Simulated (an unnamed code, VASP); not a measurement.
One calculation of Lu3Si, two programs

```
CELL_PARAMETERS angstrom
4.44343 0.00000 0.00000
0.00000 4.44343 0.00000
0.00000 0.00000 4.44343
ATOMIC_POSITIONS crystal
Lu 0.00000 0.50000 0.50000
Lu 0.50000 0.50000 0.00000
Lu 0.50000 0.00000 0.51125
Si 0.00000 0.00000 0.00000
```

Alike in both runs: task single point; functional PBEsol; k mesh 8 × 8 × 8; occupations gaussian, width 0.05 eV; no spin polarisation.

|  | VASP | unnamed code |
| --- | --- | --- |
| version | VASP 6.6.1 | unnamed code |
| potentials or method | VASP PAW PBE potentials, release 64 (Lu, Si) | scalar-relativistic, plane waves, PAW |
| plane-wave cutoff (eV) | 520 | 420 |
| valence electrons in the cell | 79 | 79 |

|  | VASP | unnamed code | unnamed code less VASP |
| --- | --- | --- | --- |
| gap on the k mesh at the Fermi level (eV) | none | none | - |
| pressure (GPa) | -1.0 | 0.0 | +0.91 |
| rms of the force components (eV/Å) | 0.104 | 0.103 | -0.0013 |

VASP's potentials were made for PBE, not for PBEsol. Atom by atom the forces differ by 0.001 eV/Å (rms over components). A gap of «none» marks a metal or a gap that the smearing closes.

Neither program's run includes spin-orbit coupling.
